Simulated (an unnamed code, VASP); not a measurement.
# One calculation of Si, two programs

```
Si
1.0
    -3.31781    3.31781    1.91440
     3.31781   -3.31781    1.91440
     3.31781    3.31781   -1.91440
Si
4
Direct
  0.16649 0.16649 0.35722
  0.80927 0.80927 0.64278
  0.19073 0.83351 0.00000
  0.83351 0.19073 0.00000
```

Change from the starting cell: mode 4 frozen in at -0.047 Å, equal normal strain along x, y and z -0.0083.

Alike in both runs: task single point; functional PBE; k mesh 10 × 10 × 10; occupations gaussian, width 0.05 eV; no spin polarisation.

|  | VASP | unnamed code |
| --- | --- | --- |
| version | VASP 6.6.1 | unnamed code |
| potentials or method | VASP PAW PBE potentials, release 64 (Si) | scalar-relativistic, plane waves, PAW |
| plane-wave cutoff (eV) | 520 | 420 |
| valence electrons in the cell | 16 | 16 |

VASP gave:

```
gap on the k mesh at the Fermi level (eV)                     : 0.32
least direct gap on the mesh (eV)                             : 0.47
pressure (GPa)                                                : 2.0
traceless stress, the component that is largest in VASP (GPa) : 0.12
rms of the force components (eV/Å)                            : 0.056
```

Problem. What did the unnamed code give for the same quantities?

Solution. gap on the k mesh at the Fermi level (eV): 0.32; least direct gap on the mesh (eV): 0.47; pressure (GPa): 2.1; traceless stress, the component that is largest in VASP (GPa): 0.13; rms of the force components (eV/Å): 0.055.

Atom by atom the forces differ by 0.000 eV/Å (rms over components). The functional is the same, so the differences come from potentials, cutoffs and numerics.

Time and hardware:

- unnamed code: 13 s of wall time on 1 thread of an Intel Xeon Platinum 8488C (Sapphire Rapids), started by `dft run input.yaml --threads 1 --pin off --max-ram 2048MiB --backend cpu --events-out ev --progress --plain --runs-dir out`.

Each time is that of a single run on a host shared with other jobs, which can slow it. A run may also have computed things that aren't shown. The unnamed code was a development build. These times show the scale of the cost.
